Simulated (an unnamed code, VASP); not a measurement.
Sn2Te3O: VASP beside the unnamed code

Contents of INCAR:

```
SYSTEM = Sn2Te3O
PREC = Accurate
ENCUT = 600
EDIFF = 1E-7
ISMEAR = 0
SIGMA = 0.1
LREAL = .FALSE.
LASPH = .TRUE.
NELM = 120
ALGO = Normal
ISIF = 3
LWAVE = .FALSE.
LCHARG = .FALSE.
GGA = PE
IBRION = 2
NSW = 100
EDIFFG = -0.01
GGA_COMPAT = .FALSE.
NELMIN = 4
```

Contents of KPOINTS:

```
regular mesh
0
G
  6 6 6
  0 0 0
```

The input POSCAR:

```
Sn2Te3O
1.0
    3.0675672200      1.7710607600      5.2029042300
   -3.0675672200      1.7710607600      5.2029042300
    0.0000000000     -3.5421215200      5.2029042300
Sn Te O
2 3 1
Direct
    0.1246170000      0.1246170000      0.1246170000
    0.8753830000      0.8753830000      0.8753830000
    0.0000000000      0.5000000000      0.5000000000
    0.5000000000      0.0000000000      0.5000000000
    0.5000000000      0.5000000000      0.0000000000
    0.5000000000      0.5000000000      0.5000000000
```

Input for the unnamed code:

```yaml
crystal:
  lattice:
    - [3.06756722, 1.77106076, 5.20290423]
    - [-3.06756722, 1.77106076, 5.20290423]
    - [0.0, -3.54212152, 5.20290423]
  atoms:
    - { symbol: Sn, position: [0.124617, 0.124617, 0.124617] }
    - { symbol: Sn, position: [0.875383, 0.875383, 0.875383] }
    - { symbol: Te, position: [0.0, 0.5, 0.5] }
    - { symbol: Te, position: [0.5, 0.0, 0.5] }
    - { symbol: Te, position: [0.5, 0.5, 0.0] }
    - { symbol: O, position: [0.5, 0.5, 0.5] }
basis:
  ecutwfc: 420
kpoints:
  mp_grid: { grid: [6, 6, 6] }
hamiltonian:
  xc: pbe
scf:
  occupations: { method: gaussian, width: 0.1 }
output:
  forces: true
  stress: true
  eigenvalues: true
relax:
  adjacent_minimum: "off"
  f_tol: 0.01
  max_steps: 80
  cell: { stress_tol: 0.05 }
```

Change from the starting cell: species swapped into the Dy2Fe3Ni type (R-3m, No. 166).

Alike in both runs: task relaxation of cell and atoms; functional PBE; k mesh 6 × 6 × 6; occupations gaussian, width 0.1 eV; no spin polarisation.

|  | VASP | unnamed code |
| --- | --- | --- |
| version | VASP 6.6.1 | unnamed code |
| potentials or method | VASP PAW PBE potentials, release 64 (Sn_d, Te, O) | scalar-relativistic, plane waves, PAW |
| plane-wave cutoff (eV) | 600 | 420 |
| valence electrons in the cell | 52 | 82 |

```csv
,VASP,unnamed code,unnamed code less VASP
"gap on the k mesh at the Fermi level, each at its own relaxed structure (eV)",none,none,-
relaxed volume (Å³/atom),26.17,26.23,+0.060
relaxed length of the cell vector where the two differ most in proportion (Å),5.478,5.480,+0.0024
```

A gap of «none» marks a metal or a gap that the smearing closes. VASP's potentials hold 52 valence electrons a cell and the unnamed code's 82, so a difference there can come from the potentials and not from the codes.

Neither program's run includes spin-orbit coupling.

Time and hardware:

|  | VASP | unnamed code |
| --- | --- | --- |
| wall time | not given | 102 s |
| run on | 1 core | 1 thread |
| processor | Intel Xeon 6975P-C (Granite Rapids) | AMD EPYC 9R45 (Zen 5) |
| launch command | `mpirun -np 1 vasp_std > vasp.out` | `dft run input.yaml --threads 1 --pin off --max-ram 2560MiB --backend cpu --events-out ev --progress --plain --runs-dir out` |

Each run was timed once on a shared host, so it is rough. The unnamed code's time covers its whole relaxation, of 15 steps. The unnamed code was a development build. These times show the scale of the cost.
